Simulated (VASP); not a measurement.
A run of VASP 6.6.1 is set up as follows.

INCAR

```
  PREC = Accurate
  ENCUT = 600
  EDIFF = 1E-6
  ISMEAR = -1
  SIGMA = 0.2
  LREAL = F
  LASPH = T
  NELM = 120
  ALGO = Normal
  ISIF = 2
  LWAVE = F
  LCHARG = F
  NBANDS = 15
  GGA_COMPAT = F
```

KPOINTS

```
Automatic mesh
0
Gamma
  9 9 9
```

The input POSCAR:

```
TiC
1.0
    0.0000000000      2.2154106370      2.2154106370
    2.2154106370      0.0000000000      2.2154106370
    2.2154106370      2.2154106370      0.0000000000
Ti C
1 1
Direct
    0.0000000000      0.0000000000      0.0000000000
    0.5000000000      0.5000000000      0.5000000000
```

Potentials or basis: VASP PAW LDA potentials, release 64 (Ti_sv, C).

Launch:

```sh
$ cat potpaw_LDA.64/Ti_sv/POTCAR potpaw_LDA.64/C/POTCAR > POTCAR
$ mpirun -np 1 vasp_std > vasp.out
```

Q: Estimate the band gap on the k mesh.

A: Zero (bands 8 and 9 overlap by 0.97 eV).

Q: Estimate the pressure.

A: -25.7 GPa.

Caveat: the cell stands under tension.

The LDA single point behind this (2 atoms in its input) took 13 s of wall time on one MPI rank of Intel Xeon 8481C. The host was shared with other jobs.
